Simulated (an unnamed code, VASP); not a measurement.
**One calculation of N, two programs**

```
CELL_PARAMETERS angstrom
-4.62582 0.00000 0.00000
-2.31291 -4.00607 0.00000
0.00000 0.00000 14.02250
ATOMIC_POSITIONS crystal
N 0.33333 0.33333 0.16422
N 0.33333 0.33333 0.66422
N 0.33333 0.33333 0.08578
N 0.33333 0.33333 0.58578
N 0.66667 0.66667 0.41422
N 0.66667 0.66667 0.91422
N 0.66667 0.66667 0.33578
N 0.66667 0.66667 0.83578
```

Alike in both runs: task single point; functional PBEsol; k mesh 6 × 6 × 2; occupations gaussian, width 0.05 eV; no spin polarisation.

|  | VASP | unnamed code |
| --- | --- | --- |
| version | VASP 6.6.1 | unnamed code |
| potentials or method | VASP PAW PBE potentials, release 64 (N) | scalar-relativistic, plane waves, PAW |
| plane-wave cutoff (eV) | 520 | 520 |
| valence electrons in the cell | 40 | 40 |

```tsv
	VASP	unnamed code	unnamed code less VASP
gap on the k mesh at the Fermi level (eV)	7.32	7.36	+0.046
least direct gap on the mesh (eV)	7.57	7.62	+0.044
pressure (GPa)	1.6	0.0	-1.53
traceless stress, the component that is largest in VASP (GPa)	3.33	-0.02	-3.350
rms of the force components (eV/Å)	1.088	0.002	-1.0863
```

VASP's potentials were made for PBE, not for PBEsol. Atom by atom the forces differ by 1.086 eV/Å (rms over components). The functional is the same, so the differences come from potentials, cutoffs and numerics.

Noted on VASP's run: the standard files for N, O and F lose accuracy on very short bonds.

Time and hardware:

- unnamed code: 2.5 s of wall time on 2 threads of an Intel Xeon Platinum 8375C (Ice Lake), started by `dft run input.yaml --threads 2 --pin off --max-ram 4096MiB --backend cpu --events-out ev --progress --plain --runs-dir out`.

Each run was timed once on a host shared with other jobs, which can slow it. A run may also have computed things that aren't shown. The unnamed code was a development build. These times show the scale of the cost.
